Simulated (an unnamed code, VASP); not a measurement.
## Bi: VASP beside the unnamed code

The input INCAR:

```
SYSTEM = Bi
  AGGAC = 1.0
  AGGAX = 1.0
  ALDAC = 0.0
  ALDAX = 1.0
  ALGO = Normal
  EDIFF = 1E-7
  ENCUT = 520
  GGA = B5
  ISIF = 2
  ISMEAR = -1
  LASPH = .True.
  LCHARG = .False.
  LREAL = .False.
  LWAVE = .False.
  NBANDS = 22
  NELM = 80
  PREC = Accurate
  SIGMA = 0.1
```

File KPOINTS:

```
k-points
0
Gamma
  11 11 6
  0 0 0
```

POSCAR

```
Bi
1.0
    3.5779406304      0.0000000000      0.0000000000
   -1.7889703152      3.0985874792      0.0000000000
    0.0000000000      0.0000000000      5.9383236351
Bi
2
Direct
    0.3333333333      0.6666666667      0.2500000000
    0.6666666667      0.3333333333      0.7500000000
```

Input for the unnamed code:

```yaml
crystal:
  lattice:
    - [3.5779406304, 0.0, 0.0]
    - [-1.7889703152, 3.0985874792, 0.0]
    - [0.0, 0.0, 5.9383236351]
  atoms:
    - { symbol: Bi, position: [0.3333333333, 0.6666666667, 0.25] }
    - { symbol: Bi, position: [0.6666666667, 0.3333333333, 0.75] }
hamiltonian:
  xc: blyp
  pseudopotentials:
    kind: paw
    paw:
      Bi: "pseudopotentials/Bi.paw"
basis:
  ecutwfc: 420
  fft_grid_basis: typed
kpoints:
  mp_grid: { grid: [11, 11, 6], shift: [0, 0, 0] }
magnetization:
  spin_polarized: false
scf:
  occupations: { method: fermi_dirac, width: 0.1 }
  lower_state_search: "off"
output:
  stress: true
  write_density: true
  write_potential: true
  elf: true
  volumetric_format: npy
```

Alike in both runs: task single point; functional BLYP; k mesh 11 × 11 × 6; occupations fermi-dirac, width 0.1 eV; no spin polarisation.

|  | VASP | unnamed code |
| --- | --- | --- |
| version | VASP 6.6.1 | unnamed code |
| potentials or method | VASP PAW PBE potentials, release 64 (Bi_d) | plane waves (420 eV) with PAW, scalar-relativistic |
| plane-wave cutoff (eV) | 520 | 420 |
| valence electrons in the cell | 30 | 30 |

|  | VASP | unnamed code | unnamed code less VASP |
| --- | --- | --- | --- |
| pressure (GPa) | 2.0 | 1.9 | -0.09 |
| traceless stress, the component that is largest in VASP (GPa) | 0.21 | 0.22 | +0.013 |

VASP's potentials were made for PBE, not for BLYP.

Spin-orbit coupling is off throughout.
